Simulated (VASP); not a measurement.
# AcAs (F-43m) in VASP: a series of runs

Runs on AcAs. Level: PBEsol. Tasks: single point.

Program: VASP 6.6.1. These are calculated values, not measurements. Logs are shortened: lines on timing, memory, paths and dates and some standing lists are left out, and cuts for length are marked.

## Step 1: The cell of the first run

Symmetry: F-43m, No. 216, cubic system. Conventional cell: a = 7.210 Å, b = 7.210 Å, c = 7.210 Å, α = 90.00°, β = 90.00°, γ = 90.00°. Within 4.1 Å of Ac (site symmetry -43m) lie 4 As at 3.12 Å. As (site symmetry -43m) has 4 Ac at 3.12 Å within 4.1 Å.

## Step 2: Single point, PBEsol (46.84 Å³/atom)

INCAR reads:

```
  PREC = Accurate
  ENCUT = 500
  EDIFF = 1E-6
  ISMEAR = 0
  SIGMA = 0.05
  LREAL = F
  LASPH = T
  NELM = 200
  ALGO = Normal
  ISIF = 2
  LWAVE = F
  LCHARG = F
  GGA = PS
  NBANDS = 15
  GGA_COMPAT = F
  LMAXMIX = 6
```

KPOINTS reads:

```
Automatic mesh
0
Gamma
  4 4 4
```

POSCAR reads:

```
AcAs
1.0
    0.0000000000      3.6048129372      3.6048129372
    3.6048129372      0.0000000000      3.6048129372
    3.6048129372      3.6048129372      0.0000000000
Ac As
1 1
Direct
    0.0000000000      0.0000000000      0.0000000000
    0.2500000000      0.2500000000      0.2500000000
```

Potentials or basis: VASP PAW PBE potentials, release 64 (Ac, As).

Command:

```sh
$ cat potpaw_PBE.64/Ac/POTCAR potpaw_PBE.64/As/POTCAR > POTCAR
$ mpirun -np 1 vasp_std > vasp.out
```

OUTCAR:

```text
PREC = Accurate
   ENCUT = 500
   EDIFF = 1E-6
   ISMEAR = 0
   LREAL = F
   LASPH = T
   NELM = 200
   ISIF = 2
   GGA = PS

 ion  position               nearest neighbor table
   1  0.000  0.000  0.000-   2 3.12   2 3.12   2 3.12   2 3.12
   2  0.250  0.250  0.250-   1 3.12   1 3.12   1 3.12   1 3.12

  LATTYP: Found a face centered cubic cell.
 ALAT       =     7.2096258744

  Lattice vectors:

 A1 = (   0.0000000000,   3.6048129372,   3.6048129372)
 A2 = (   3.6048129372,   0.0000000000,   3.6048129372)
 A3 = (   3.6048129372,   3.6048129372,   0.0000000000)

Analysis of symmetry for initial positions (statically):
=====================================================================
 Subroutine PRICEL returns:
 Original cell was already a primitive cell.

 Routine SETGRP: Setting up the symmetry group for a
 face centered cubic supercell.

 Subroutine GETGRP returns: Found 24 space group operations
 (whereof 24 operations were pure point group operations)
 out of a pool of 48 trial point group operations.

The static configuration has the point symmetry T_d .

Analysis of symmetry for dynamics (positions and initial velocities):
=====================================================================
 Subroutine PRICEL returns:
 Original cell was already a primitive cell.

 Routine SETGRP: Setting up the symmetry group for a
 face centered cubic supercell.

 Subroutine GETGRP returns: Found 24 space group operations
 (whereof 24 operations were pure point group operations)
 out of a pool of 48 trial point group operations.

The dynamic configuration has the point symmetry T_d .

 Subroutine INISYM returns: Found 24 space group operations
 (whereof 24 operations are pure point group operations),
 and found     1 'primitive' translations

----------------------------------------------------------------------------------------

                                     Primitive cell

  volume of cell :      93.6868

  direct lattice vectors                    reciprocal lattice vectors
     0.000000000  3.604812937  3.604812937    -0.138703452  0.138703452  0.138703452
     3.604812937  0.000000000  3.604812937     0.138703452 -0.138703452  0.138703452
     3.604812937  3.604812937  0.000000000     0.138703452  0.138703452 -0.138703452

  length of vectors
     5.097975346  5.097975346  5.097975346     0.240241427  0.240241427  0.240241427

  position of ions in fractional coordinates (direct lattice)
     0.000000000  0.000000000  0.000000000
     0.250000000  0.250000000  0.250000000

  ion indices of the primitive-cell ions
   primitive index   ion index
                 1           1
                 2           2

----------------------------------------------------------------------------------------

 KPOINTS: Automatic mesh

Automatic generation of k-mesh.
 Grid dimensions read from file:
 generate k-points for:    4    4    4

 Generating k-lattice:

  Cartesian coordinates                     Fractional coordinates (reciprocal lattice)
    -0.034675863  0.034675863  0.034675863     0.250000000  0.000000000  0.000000000
     0.034675863 -0.034675863  0.034675863     0.000000000  0.250000000  0.000000000
     0.034675863  0.034675863 -0.034675863     0.000000000  0.000000000  0.250000000

  Length of vectors
     0.060060357  0.060060357  0.060060357

  Shift w.r.t. Gamma in fractional coordinates (k-lattice)
     0.000000000  0.000000000  0.000000000

 Subroutine IBZKPT returns following result:
 ===========================================

 Found      8 irreducible k-points:

 Following reciprocal coordinates:
            Coordinates               Weight
  0.000000  0.000000  0.000000      1.000000
  0.250000  0.000000  0.000000      8.000000
  0.500000  0.000000  0.000000      4.000000
  0.250000  0.250000  0.000000      6.000000
  0.500000  0.250000  0.000000     24.000000
 -0.250000  0.250000  0.000000     12.000000
  0.500000  0.500000  0.000000      3.000000
 -0.250000  0.500000  0.250000      6.000000
   k-points           NKPTS =      8   k-points in BZ     NKDIM =      8   number of bands    NBANDS=     15
   number of dos      NEDOS =    301   number of ions     NIONS =      2
   total plane-waves  NPLWV =  64000
   dimension x,y,z NGX =    40 NGY =   40 NGZ =   40
   dimension x,y,z NGXF=    80 NGYF=   80 NGZF=   80
   ions per type =               1   1
   NGX,Y,Z   is equivalent  to a cutoff of  13.04, 13.04, 13.04 a.u.
   NGXF,Y,Z  is equivalent  to a cutoff of  26.09, 26.09, 26.09 a.u.
 SYSTEM =  unknown system
   PREC   = accura    normal or accurate (medium, high low for compatibility)
   ISTART =      0    job   : 0-new  1-cont  2-samecut
   ICHARG =      2    charge: 1-file 2-atom 10-const
   ISPIN  =      1    spin polarized calculation?
   LNONCOLLINEAR =      F non collinear calculations
   LSORBIT =      F    spin-orbit coupling
   LASPH  =      T    aspherical Exc in radial PAW
   ENCUT  =  500.0 eV  36.75 Ry    6.06 a.u.   9.29  9.29  9.29*2*pi/ulx,y,z
   NELM   =    200;   NELMIN=  2; NELMDL= -5     # of ELM steps
   EDIFF  = 0.1E-05   stopping-criterion for ELM
   LREAL  =      F    real-space projection
   EDIFFG = 0.1E-04   stopping-criterion for IOM
   NSW    =      0    number of steps for IOM
   IBRION =     -1    ionic relax: 0-MD 1-quasi-New 2-CG
   NFREE  =      0    steps in history (QN), initial steepest desc. (CG)
   ISIF   =      2    stress and relaxation
   ISYM   =      2    0-nonsym 1-usesym 2-fastsym
   POTIM  = 0.5000    time-step for ionic-motion
   TEBEG  =    0.0;   TEEND  =   0.0 temperature during run
   PSTRESS=    0.0 pullay stress
   NELECT =      16.0000    total number of electrons
   NUPDOWN=      -1.0000    fix difference up-down
   EMIN   =  10.00;   EMAX   =-10.00  energy-range for DOS
[... 5 lines left out ...]
     AMIX     =   0.40;   BMIX     =  1.00
     AMIX_MAG =   1.60;   BMIX_MAG =  1.00
  volume/ion in A,a.u.               =      46.84       316.11
  Fermi-wavevector in a.u.,A,eV,Ry     =   0.908285  1.716410 11.224554  0.824981
  Thomas-Fermi vector in A             =   2.032193
   LORBIT       =      0    0 simple, 1 ext, 2 COOP (PROOUT), +10 PAW based schemes
   GGA     = PS    functional components
   LHFCALC =     F    Hartree Fock is set to
   AEXX    =    0.0000 exact exchange contribution
   IVDW    =     0    specifies the selected vdW correction
   LEPSILON=     F    determine dielectric tensor
   LRPA    =     F    only Hartree local field effects (RPA)
 non-spin polarized calculation
 Gauss-broadening in eV      SIGMA  =   0.05
  energy-cutoff  :      500.00
  volume of cell :       93.69
 maximum number of plane-waves:      2421
 NGX is ok and might be reduce to    40
   NGX = 19   NGY = 19   NGZ = 19

 number of electron      16.0000000 magnetization

 Free energy of the ion-electron system (eV)
  ---------------------------------------------------
  ext. energy  EPLUGINS =         0.00000000
  ---------------------------------------------------
  free energy    TOTEN  =       -11.35674439 eV

  energy without entropy =      -11.35674439  energy(sigma->0) =      -11.35674439

 E-fermi :   2.3075     XC(G=0):  -7.9292

 val. band max:        2.0558706331   @ k =  -0.2500   0.5000   0.2500
 cond. band min:       2.9975404897   @ k =   0.0000   0.0000   0.0000
 fundamental gap:      0.9416698566
 Fermi energy:         2.3075293903

 k-point     1 :       0.0000    0.0000    0.0000
  band No.  band energies     occupation
      1     -32.8230      2.00000
      2     -12.4711      2.00000
      3     -12.4711      2.00000
      4     -12.4711      2.00000
      5      -6.9037      2.00000
      6       1.0502      2.00000
      7       1.0502      2.00000
      8       1.0502      2.00000
      9       2.9975      0.00000
     10       5.1370      0.00000
     11       5.1370      0.00000
     12       6.6418      0.00000
     13       6.6418      0.00000
     14       6.6418      0.00000
     15       8.0363      0.00000

 k-point     2 :       0.2500    0.0000    0.0000
  band No.  band energies     occupation
      1     -32.8211      2.00000
      2     -12.5955      2.00000
      3     -12.4847      2.00000
      4     -12.4847      2.00000
      5      -6.6529      2.00000
      6       0.6576      2.00000
      7       1.2319      2.00000
      8       1.2319      2.00000
      9       4.3738      0.00000
     10       4.8983      0.00000
     11       4.8983      0.00000
     12       6.4432      0.00000
     13       7.2039      0.00000
     14       7.3049      0.00000
     15       7.3049      0.00000

 k-point     3 :       0.5000    0.0000    0.0000
  band No.  band energies     occupation
      1     -32.8193      2.00000
      2     -12.7112      2.00000
      3     -12.4982      2.00000
      4     -12.4982      2.00000
      5      -6.4231      2.00000
      6       0.7771      2.00000
      7       1.3813      2.00000
      8       1.3813      2.00000
      9       4.8555      0.00000
     10       5.2284      0.00000
     11       5.4202      0.00000
     12       5.4202      0.00000
     13       6.2947      0.00000
     14       6.2947      0.00000
     15       7.5980      0.00000

 k-point     4 :       0.2500    0.2500    0.0000
  band No.  band energies     occupation
      1     -32.8205      2.00000
      2     -12.6056      2.00000
      3     -12.5044      2.00000
      4     -12.5044      2.00000
      5      -6.5670      2.00000
      6       0.3690      2.00000
      7       1.4616      2.00000
      8       1.4616      2.00000
      9       3.8984      0.00000
     10       5.0003      0.00000
     11       5.5451      0.00000
     12       6.9615      0.00000
     13       7.1523      0.00000
     14       7.1523      0.00000
     15       7.5359      0.00000

 k-point     5 :       0.5000    0.2500    0.0000
  band No.  band energies     occupation
      1     -32.8187      2.00000
      2     -12.6937      2.00000
      3     -12.5460      2.00000
      4     -12.5179      2.00000
      5      -6.3307      2.00000
      6       0.5480      2.00000
      7       1.5006      2.00000
      8       1.6878      2.00000
      9       3.8818      0.00000
     10       5.0582      0.00000
     11       5.5883      0.00000
     12       6.4980      0.00000
     13       6.5077      0.00000
     14       7.3692      0.00000
     15       7.5720      0.00000

 k-point     6 :      -0.2500    0.2500    0.0000
  band No.  band energies     occupation
      1     -32.8193      2.00000
      2     -12.6646      2.00000
      3     -12.5480      2.00000
      4     -12.4982      2.00000
      5      -6.4095      2.00000
      6       0.7275      2.00000
      7       1.2681      2.00000
      8       1.4621      2.00000
      9       4.5189      0.00000
     10       4.6449      0.00000
     11       5.4008      0.00000
     12       6.2143      0.00000
     13       7.1156      0.00000
     14       7.4435      0.00000
     15       7.5772      0.00000

 k-point     7 :       0.5000    0.5000    0.0000
  band No.  band energies     occupation
      1     -32.8181      2.00000
      2     -12.7275      2.00000
      3     -12.5374      2.00000
      4     -12.5374      2.00000
      5      -6.2535      2.00000
      6       0.1844      2.00000
      7       2.0377      2.00000
      8       2.0377      2.00000
      9       3.5410      0.00000
     10       4.8664      0.00000
     11       6.1791      0.00000
     12       6.1791      0.00000
     13       6.2711      0.00000
     14       7.0998      0.00000
     15       7.4639      0.00000

 k-point     8 :      -0.2500    0.5000    0.2500
  band No.  band energies     occupation
      1     -32.8181      2.00000
      2     -12.6969      2.00000
      3     -12.5703      2.00000
      4     -12.5384      2.00000
      5      -6.2479      2.00000
      6       0.8246      2.00000
      7       1.1020      2.00000
      8       2.0559      2.00000
      9       3.4887      0.00000
     10       4.8511      0.00000
     11       5.8628      0.00000
     12       6.1794      0.00000
     13       7.4037      0.00000
     14       7.5518      0.00000
     15       7.6174      0.00000

------------------------ aborting loop because EDIFF is reached ----------------------------------------

  FORCE on cell =-STRESS in cart. coord.  units (eV):
  Direction    XX          YY          ZZ          XY          YZ          ZX
  --------------------------------------------------------------------------------------
  -------------------------------------------------------------------------------------
  Total       -2.0485434     -2.0485434     -2.0485434     -0.0000000      0.0000000      0.0000000
  in kB      -35.0330184    -35.0330184    -35.0330184     -0.0000000      0.0000000      0.0000000
  external PRESSURE =     -35.0330184 kB  Pullay stress =       0.0000000 kB

 VOLUME and BASIS-vectors are now :
 -----------------------------------------------------------------------------
  energy-cutoff  :      500.00
  volume of cell :       93.69
      direct lattice vectors                 reciprocal lattice vectors
     0.000000000  3.604812937  3.604812937    -0.138703452  0.138703452  0.138703452
     3.604812937  0.000000000  3.604812937     0.138703452 -0.138703452  0.138703452
     3.604812937  3.604812937  0.000000000     0.138703452  0.138703452 -0.138703452

 POSITION                                       TOTAL-FORCE (eV/Angst)
 -----------------------------------------------------------------------------------
      0.00000      0.00000      0.00000         0.000000      0.000000      0.000000
      1.80241      1.80241      1.80241        -0.000000     -0.000000     -0.000000
 -----------------------------------------------------------------------------------
    total drift:                               -0.000000     -0.000000     -0.000000

  FREE ENERGIE OF THE ION-ELECTRON SYSTEM (eV)
  ---------------------------------------------------
  free  energy   TOTEN  =       -11.3567443948 eV

  energy  without entropy=      -11.3567443948  energy(sigma->0) =      -11.35674439
```

It took 11 s on 1 thread of Intel Xeon 6975P-C (Granite Rapids), shared host; peak memory 0.24 GiB.

Results:

```yaml
Free_energy: -11.3567 eV
Pressure: -3.5 GPa
Band_gap_on_the_k_mesh: 0.94 eV (least direct gap 1.43 eV)
```

Caveat: the cell stands under tension; the PAW data sets were made with another functional, which shifts forces and pressure a little; spin-orbit coupling is left out, which moves the levels of the heavy elements. A k mesh can miss the band edges.

## Step 3: Single point, PBEsol

This run uses another cell than the first one, of 51.16 Å³/atom.

INCAR reads:

```
PREC     = Accurate       # precision mode
ENCUT    = 500            # plane-wave cutoff, eV
EDIFF    = 1E-6           # SCF threshold, eV
ISMEAR   = 0              # smearing method
SIGMA    = 0.05           # smearing width, eV
LREAL    = F              # projectors in reciprocal space
LASPH    = T              # aspherical terms in the spheres
NELM     = 200            # most SCF steps
ALGO     = Normal         # electronic algorithm
ISIF     = 2              # what is computed and relaxed
LWAVE    = F              # write WAVECAR
LCHARG   = F              # write CHGCAR
GGA      = PS             # functional
NBANDS   = 15             # bands
GGA_COMPAT= F            
LMAXMIX  = 6              # l up to which the mixer works
```

KPOINTS is that of step 2.

POSCAR reads:

```
AcAs
1.0
    0.0000000000      3.7123115573      3.7123115573
    3.7123115573      0.0000000000      3.7123115573
    3.7123115573      3.7123115573      0.0000000000
Ac As
1 1
Direct
    0.0000000000      0.0000000000      0.0000000000
    0.2500000000      0.2500000000      0.2500000000
```

Potentials or basis: VASP PAW PBE potentials, release 64 (Ac, As).

Command:

```sh
$ cat potpaw_PBE.64/Ac/POTCAR potpaw_PBE.64/As/POTCAR > POTCAR
$ mpirun -np 1 vasp_std > vasp.out
```

OUTCAR:

```text
PREC = Accurate
   ENCUT = 500
   EDIFF = 1E-6
   ISMEAR = 0
   LREAL = F
   LASPH = T
   NELM = 200
   ISIF = 2
   GGA = PS

 ion  position               nearest neighbor table
   1  0.000  0.000  0.000-   2 3.21   2 3.21   2 3.21   2 3.21
   2  0.250  0.250  0.250-   1 3.21   1 3.21   1 3.21   1 3.21

  LATTYP: Found a face centered cubic cell.
 ALAT       =     7.4246231146

  Lattice vectors:

 A1 = (   0.0000000000,   3.7123115573,   3.7123115573)
 A2 = (   3.7123115573,   0.0000000000,   3.7123115573)
 A3 = (   3.7123115573,   3.7123115573,   0.0000000000)

Analysis of symmetry for initial positions (statically):
=====================================================================
 Subroutine PRICEL returns:
 Original cell was already a primitive cell.

 Routine SETGRP: Setting up the symmetry group for a
 face centered cubic supercell.

 Subroutine GETGRP returns: Found 24 space group operations
 (whereof 24 operations were pure point group operations)
 out of a pool of 48 trial point group operations.

The static configuration has the point symmetry T_d .

Analysis of symmetry for dynamics (positions and initial velocities):
[... 159 lines left out ...]
      8       0.7243      2.00000
      9       2.4323      0.00000
     10       4.5352      0.00000
     11       4.5352      0.00000
     12       6.0233      0.00000
     13       6.0233      0.00000
     14       6.0233      0.00000
[... 113 lines left out ...]
      2     -13.3372      2.00000
      3     -13.2579      2.00000
      4     -13.2359      2.00000
      5      -6.7141      2.00000
      6       0.4432      2.00000
      7       0.7444      2.00000
      8       1.5663      2.00000
      9       3.0433      0.00000
     10       4.2605      0.00000
     11       5.1541      0.00000
     12       5.5166      0.00000
     13       6.6462      0.00000
     14       6.7973      0.00000
     15       6.8224      0.00000

------------------------ aborting loop because EDIFF is reached ----------------------------------------

  FORCE on cell =-STRESS in cart. coord.  units (eV):
  Direction    XX          YY          ZZ          XY          YZ          ZX
  --------------------------------------------------------------------------------------
  -------------------------------------------------------------------------------------
  Total       -3.4537060     -3.4537060     -3.4537060     -0.0000000     -0.0000000      0.0000000
  in kB      -54.0795040    -54.0795040    -54.0795040     -0.0000000     -0.0000000      0.0000000
  external PRESSURE =     -54.0795040 kB  Pullay stress =       0.0000000 kB

 VOLUME and BASIS-vectors are now :
 -----------------------------------------------------------------------------
  energy-cutoff  :      500.00
  volume of cell :      102.32
      direct lattice vectors                 reciprocal lattice vectors
     0.000000000  3.712311557  3.712311557    -0.134686971  0.134686971  0.134686971
     3.712311557  0.000000000  3.712311557     0.134686971 -0.134686971  0.134686971
     3.712311557  3.712311557  0.000000000     0.134686971  0.134686971 -0.134686971

 POSITION                                       TOTAL-FORCE (eV/Angst)
 -----------------------------------------------------------------------------------
      0.00000      0.00000      0.00000        -0.000000     -0.000000     -0.000000
      1.85616      1.85616      1.85616         0.000000      0.000000      0.000000
 -----------------------------------------------------------------------------------
    total drift:                               -0.000000     -0.000000     -0.000000

  FREE ENERGIE OF THE ION-ELECTRON SYSTEM (eV)
  ---------------------------------------------------
  free  energy   TOTEN  =       -11.1126104693 eV

  energy  without entropy=      -11.1126104693  energy(sigma->0) =      -11.11261047
```

It took 9.9 s on 1 thread of Intel Xeon 6975P-C (Granite Rapids), shared host; peak memory 0.24 GiB.

Results:

| Item | Value |
| --- | --- |
| Free energy | -11.1126 eV |
| Pressure | -5.4 GPa |
| Band gap on the k mesh | 0.87 eV (least direct gap 1.48 eV) |

Levels at points of the mesh, in eV from the valence-band top:
```csv
k point,band 5,band 6,band 7,band 8,band 9,band 10,band 11,band 12
"(0.00, 0.00, 0.00)",-8.77,-0.84,-0.84,-0.84,0.87,2.97,2.97,4.46
"(0.50, 0.00, 0.00)",-8.41,-1.21,-0.55,-0.55,2.72,3.06,3.23,3.23
"(0.50, 0.50, 0.00)",-8.28,-1.67,-0.02,-0.02,1.51,2.68,3.92,3.92
```

Caveat: the cell stands under tension; the PAW data sets were made with another functional, which shifts forces and pressure a little; spin-orbit coupling is left out, which moves the levels of the heavy elements. A k mesh can miss the band edges.

(Continued in part 2 of 2.)
